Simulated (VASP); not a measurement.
In: single point with PBEsol

Crystal: In.

```
In
1.0
     1.66964    0.96397    8.20746
    -1.66964    0.96397    8.20746
     0.00000   -1.92793    8.20746
In
3
Direct
  0.22199 0.22199 0.22199
  0.77801 0.77801 0.77801
  0.00000 0.00000 0.00000
```

| Item | Value |
| --- | --- |
| Program | VASP 6.6.1 |
| Task | single point |
| Functional | PBEsol |
| Potentials or basis | VASP PAW PBE potentials, release 64 (In_d) |
| Cutoff | 520 eV |
| k mesh | 7 × 7 × 7 |
| Occupations | fermi-dirac, width 0.05 eV |
| Spin | non-collinear spin, zero start, spin-orbit coupling |
| Starting moments | [[0.0, 0.0, 0.0], [0.0, 0.0, 0.0], [0.0, 0.0, 0.0]] μB |

```json
{
 "Pressure": "-1.4 GPa",
 "Largest force": "0.006 eV/Å",
 "Net moment": "0.00 μB per cell",
 "Valence electrons inside the program's atomic spheres": "In 11.33"
}
```

Forces in eV/Å, atoms in the order of the input:
```
In   0.000  0.000 -0.006
In   0.000  0.000  0.006
In   0.000  0.000  0.000
```

Stress tensor (GPa, compression positive):
```
-0.35  0.00  0.00
 0.00 -0.35  0.00
 0.00  0.00 -3.58
```

Moments on the atoms (μB; x, y, z):
```
In  0.00 0.00 0.00
In  0.00 0.00 0.00
In  0.00 0.00 0.00
```

Wall time 19 min on 1 thread of Intel(R) Xeon(R) 6975P-C (Granite Rapids), with other jobs on the host, peak memory 1.5 GiB.

Caveat: the PAW data sets were made with another functional, which shifts forces and pressure a little.
